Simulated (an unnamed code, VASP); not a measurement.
One calculation of Zr, two programs

Contents of INCAR:

```
SYSTEM = Zr
PREC     = Accurate       ! precision mode
ENCUT    = 400            ! plane-wave cutoff, eV
EDIFF    = 1E-6           ! SCF threshold, eV
ISMEAR   = 1              ! smearing method
SIGMA    = 0.1            ! smearing width, eV
LREAL    = .FALSE.        ! projectors in reciprocal space
LASPH    = .TRUE.         ! aspherical terms in the spheres
NELM     = 120            ! most SCF steps
ALGO     = Normal         ! electronic algorithm
ISIF     = 2              ! what is computed and relaxed
LWAVE    = .FALSE.        ! write WAVECAR
LCHARG   = .FALSE.        ! write CHGCAR
LDIPOL   = .TRUE.       
IDIPOL   = 3            
DIPOL    = 0.5 0.5 0.391
GGA      = PS             ! functional
IVDW     = 12             ! dispersion correction
NBANDS   = 32             ! bands
GGA_COMPAT= .FALSE.      
NELMDL   = -8
```

File KPOINTS:

```
Automatic mesh
0
G
  12 12 1
  0 0 0
```

The input POSCAR:

```
Zr
1.0
    3.1238470321      0.0000000000      0.0000000000
   -1.5619235161      2.7053308874      0.0000000000
    0.0000000000      0.0000000000     27.5847232372
Zr
4
Direct
    0.6666666667      0.3333333333      0.2537636481
    0.3333333333      0.6666666667      0.3424622653
    0.6666666667      0.3333333333      0.4366911975
    0.3333333333      0.6666666667      0.5293508095
```

Input for the unnamed code:

```yaml
crystal:
  lattice:
    - [3.1238470321, 0.0, 0.0]
    - [-1.5619235161, 2.7053308874, 0.0]
    - [0.0, 0.0, 27.5847232372]
  atoms:
    - { symbol: Zr, position: [0.6666666667, 0.3333333333, 0.2537636481] }
    - { symbol: Zr, position: [0.3333333333, 0.6666666667, 0.3424622653] }
    - { symbol: Zr, position: [0.6666666667, 0.3333333333, 0.4366911975] }
    - { symbol: Zr, position: [0.3333333333, 0.6666666667, 0.5293508095] }
basis:
  ecutwfc: 420
kpoints:
  mp_grid: { grid: [12, 12, 1] }
hamiltonian:
  xc: pbesol
  dispersion: d3bj
  pseudopotentials: { kind: paw, paw: { folder: soft_1 } }
scf:
  occupations: { method: methfessel_paxton, width: 0.1 }
  n_extra_bands: 7
  max_iter: 160
output:
  forces: true
  eigenvalues: true
  write_density: true
  write_potential: true
  elf: true
  volumetric_format: npy
efield:
  axis: 3
  dipole_correction: true
```

Alike in both runs: task single point; functional PBEsol; dispersion D3(BJ); k mesh 12 × 12 × 1; occupations methfessel-paxton of order 1, width 0.1 eV; no spin polarisation.

```csv
,VASP,unnamed code
version,VASP 6.6.1,unnamed code
potentials or method,"VASP PAW PBE potentials, release 64 (Zr_sv)","scalar-relativistic, plane waves, PAW"
plane-wave cutoff (eV),400,420
valence electrons in the cell,48,48
```

The unnamed code gave:

| Quantity | Value |
| --- | --- |
| gap on the k mesh at the Fermi level (eV) | none |
| rms of the force components (eV/Å) | 0.173 |

Estimate VASP's values.

gap on the k mesh at the Fermi level (eV): none; rms of the force components (eV/Å): 0.172.

VASP's potentials were made for PBE, not for PBEsol, and the unnamed code warns of the same on its side. Atom by atom the forces differ by 0.002 eV/Å (rms over components). A gap of «none» marks a metal or a gap that the smearing closes. The unnamed code's warnings: xc potential rough in thin density.

How long it took:

- unnamed code: 7.7 s of wall time on 2 threads of an Intel Xeon Platinum 8375C (Ice Lake), started by `dft run input.yaml --threads 2 --pin off --max-ram 5120MiB --backend cpu --events-out ev --progress --plain --runs-dir out`.

Each run was timed once on a shared host, so it is rough. A time includes anything else that the run computed. The unnamed code was a development build.
